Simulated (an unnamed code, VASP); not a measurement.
## One calculation of CsAsH2O4, two programs

Contents of POSCAR:

```
CsAsH2O4
1.0
    0.0000000000      5.8552980000      3.9985250000
    5.6297460000      0.0000000000      3.9985250000
    5.6297460000      5.8552980000      0.0000000000
Cs H As O
2 4 2 8
Direct
    0.5088170000      0.5088170000      0.9911830000
    0.2588170000      0.2588170000      0.7411830000
    0.9040470000      0.3513800000      0.5123450000
    0.7376550000      0.0177720000      0.3459530000
    0.0177720000      0.7376550000      0.8986200000
    0.3513800000      0.9040470000      0.2322280000
    0.9933410000      0.9933410000      0.5066590000
    0.7433410000      0.7433410000      0.2566590000
    0.2230570000      0.0345960000      0.2231020000
    0.7323790000      0.0270860000      0.5273330000
    0.7226670000      0.5367980000      0.5176210000
    0.0268980000      0.7307550000      0.0269430000
    0.7307550000      0.0268980000      0.2154040000
    0.5367980000      0.7226670000      0.2229140000
    0.0270860000      0.7323790000      0.7132020000
    0.0345960000      0.2230570000      0.5192450000
```

The input INCAR.step1:

```
SYSTEM = CsAsH2O4
  ALGO = Normal
  EDIFF = 1E-4
  ENCUT = 520
  GGA = PE
  ISMEAR = -1
  LASPH = .True.
  LCHARG = .False.
  LREAL = Auto
  LWAVE = .True.
  NBANDS = 54
  NELM = 100
  PREC = Accurate
  SIGMA = 0.02
```

Contents of INCAR.step2:

```
SYSTEM = CsAsH2O4
  ALGO = Normal
  EDIFF = 1E-8
  ENCUT = 520
  ISIF = 2
  ISMEAR = -1
  ISTART = 1
  LASPH = .True.
  LCHARG = .False.
  LEFG = .True.
  LMIXTAU = .True.
  LREAL = Auto
  LWAVE = .False.
  METAGGA = R2SCAN
  NBANDS = 54
  NELM = 100
  PREC = Accurate
  SIGMA = 0.02
```

The input KPOINTS:

```
k-points
0
Gamma
  4 4 4
  0 0 0
```

Input for the unnamed code:

```yaml
crystal:
  lattice:
    - [0.0, 5.855298, 3.998525]
    - [5.629746, 0.0, 3.998525]
    - [5.629746, 5.855298, 0.0]
  atoms:
    - { symbol: Cs, position: [0.508817, 0.508817, 0.991183] }
    - { symbol: Cs, position: [0.258817, 0.258817, 0.741183] }
    - { symbol: H, position: [0.904047, 0.35138, 0.512345] }
    - { symbol: H, position: [0.737655, 0.017772, 0.345953] }
    - { symbol: H, position: [0.017772, 0.737655, 0.89862] }
    - { symbol: H, position: [0.35138, 0.904047, 0.232228] }
    - { symbol: As, position: [0.993341, 0.993341, 0.506659] }
    - { symbol: As, position: [0.743341, 0.743341, 0.256659] }
    - { symbol: O, position: [0.223057, 0.034596, 0.223102] }
    - { symbol: O, position: [0.732379, 0.027086, 0.527333] }
    - { symbol: O, position: [0.722667, 0.536798, 0.517621] }
    - { symbol: O, position: [0.026898, 0.730755, 0.026943] }
    - { symbol: O, position: [0.730755, 0.026898, 0.215404] }
    - { symbol: O, position: [0.536798, 0.722667, 0.222914] }
    - { symbol: O, position: [0.027086, 0.732379, 0.713202] }
    - { symbol: O, position: [0.034596, 0.223057, 0.519245] }
kpoints:
  mp_grid: { grid: [4, 4, 4] }
scf:
  occupations: { method: fermi_dirac, width: 0.02 }
hamiltonian:
  xc: r2scan
  pseudopotentials: { kind: paw }
output:
  forces: true
  stress: true
  populations: true
  efg:
    quadrupole_moments_barn: { Cs: -0.00343, H: 0.00285783, As: 0.311, O: -0.02558 }
    contact_densities: true
  write_density: true
  write_potential: true
  elf: true
  volumetric_format: npy
```

Alike in both runs: task electric field gradients; functional r2SCAN; k mesh 4 × 4 × 4; occupations fermi-dirac, width 0.02 eV; no spin polarisation.

```csv
,VASP,unnamed code
version,VASP 6.6.1,unnamed code
potentials or method,"VASP PAW PBE potentials, release 64 (Cs_sv, H, As, O)","plane-wave PAW, scalar-relativistic"
plane-wave cutoff (eV),520,500
valence electrons in the cell,80,100
```

```csv
,VASP,unnamed code,unnamed code less VASP
gap on the k mesh at the Fermi level (eV),4.47,4.49,+0.019
pressure (GPa),-3.8,-4.3,-0.58
"traceless stress, the component that is largest in VASP (GPa)",-0.69,-0.96,-0.267
rms of the force components (eV/Å),0.386,0.486,+0.1001
size of Vzz on the site where it differs most (V/Å²),78.3,80.7,+2.38
```

VASP's potentials were made for PBE, not for r2SCAN. Atom by atom the forces differ by 0.107 eV/Å (rms over components). VASP's potentials hold 80 valence electrons a cell and the unnamed code's 100, so a difference there can come from the potentials and not from the codes.

Neither program's run includes spin-orbit coupling.

Run times:

|  | unnamed code | VASP |
| --- | --- | --- |
| wall time | 89 s | not given |
| run on | 1 thread | 1 core |
| processor | Arm Neoverse V2 | Intel Xeon Platinum 8259CL (Skylake/Cascade Lake) |
| launch command | `dft run input.yaml --threads 1 --pin off --max-ram 2560MiB --backend cpu --events-out ev --progress --plain --runs-dir out` | `mpirun -np 1 vasp_std > vasp.out` |

Each time is that of a single run on a shared host, so it is rough. A time includes anything else that the run computed. The unnamed code was a development build. These times show the scale of the cost.
